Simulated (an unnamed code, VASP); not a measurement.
# Two plane-wave programs on Ag2O

```
Ag O
1.0
     4.62169    0.00000    0.00000
     0.00000    4.62169    0.00000
     0.00000    0.00000    4.62169
Ag O
4 2
Direct
  0.75000 0.25000 0.75000
  0.75000 0.75000 0.25000
  0.25000 0.75000 0.75000
  0.25000 0.25000 0.25000
  0.50000 0.50000 0.50000
  0.00000 0.00000 0.00000
```

Alike in both runs: task single point; functional PBE; k mesh 6 × 6 × 6; occupations fermi-dirac, width 0.05 eV; no spin polarisation.

|  | VASP | unnamed code |
| --- | --- | --- |
| version | VASP 6.6.1 | unnamed code |
| potentials or method | VASP PAW PBE potentials, release 64 (Ag, O) | unnamed-code PAW |
| plane-wave cutoff (eV) | 600 | 420 |
| valence electrons in the cell | 56 | 88 |

|  | VASP | unnamed code | unnamed code less VASP |
| --- | --- | --- | --- |
| gap on the k mesh at the Fermi level (eV) | 0.14 | 0.14 | -0.007 |
| least direct gap on the mesh (eV) | 0.14 | 0.14 | -0.007 |
| pressure (GPa) | 11.4 | 11.7 | +0.22 |

With one functional, cell and mesh, what is left measures potentials, basis and numerics. VASP's potentials hold 56 valence electrons a cell and the unnamed code's 88, so a difference there can come from the potentials and not from the codes.

Cost of the runs:

|  | VASP | unnamed code |
| --- | --- | --- |
| wall time | not given | 2.6 s |
| run on | 1 core | 2 threads |
| processor | Intel Xeon 8259CL | Arm Neoverse V1 |
| launch command | `mpirun -np 1 vasp_std > vasp.out` | `dft run input.yaml --threads 2 --pin off --max-ram 5120MiB --backend cpu --events-out ev --progress --plain --runs-dir out` |

Each time is that of a single run on a shared host, so it is rough. A run may also have computed things that aren't shown. The unnamed code was a development build.
